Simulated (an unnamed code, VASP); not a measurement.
**One calculation of GaB3Sb4, two programs**

```
Ga B Sb
1.0
     3.85111    0.00000    0.00000
    -1.92556    3.33516    0.00000
     0.00000    0.00000   12.95781
Ga B Sb
1 3 4
Direct
  0.66667 0.33333 0.25582
  0.66667 0.33333 0.75018
  0.33333 0.66667 0.98394
  0.33333 0.66667 0.51619
  0.66667 0.33333 0.46029
  0.66667 0.33333 0.92792
  0.33333 0.66667 0.16113
  0.33333 0.66667 0.69432
```

Alike in both runs: task relaxation of cell and atoms; functional PBE; k mesh 12 × 12 × 4; occupations gaussian, width 0.1 eV; no spin polarisation.

|  | VASP | unnamed code |
| --- | --- | --- |
| version | VASP 6.6.1 | unnamed code |
| potentials or method | VASP PAW PBE potentials, release 64 (Ga_d, B, Sb), cutoff 500 eV | scalar-relativistic, plane waves, PAW |
| valence electrons in the cell | 42 | 82 |

|  | VASP | unnamed code | unnamed code less VASP |
| --- | --- | --- | --- |
| gap on the k mesh at the Fermi level, each at its own relaxed structure (eV) | none | none | - |
| relaxed volume (Å³/atom) | 20.86 | 20.79 | -0.067 |
| relaxed cell length with the largest relative difference (Å) | 3.851 | 3.847 | -0.0046 |

A gap of «none» marks a metal or a gap that the smearing closes. VASP's potentials hold 42 valence electrons a cell and the unnamed code's 82, so a difference there can come from the potentials and not from the codes.

Neither program's run includes spin-orbit coupling.

Run times:

|  | VASP | unnamed code |
| --- | --- | --- |
| wall time | not given | 273 s |
| run on | 1 core | 1 thread |
| processor | Intel Xeon 8259CL | Arm Neoverse V1 |
| launch command | `mpirun -np 1 vasp_std > vasp.out` | `dft run input.yaml --threads 1 --pin off --max-ram 2560MiB --backend cpu --events-out ev --progress --plain --runs-dir out` |

Each time is that of a single run on a shared host, so it is rough. The unnamed code's time covers its whole relaxation, of 4 steps. The unnamed code was a development build.
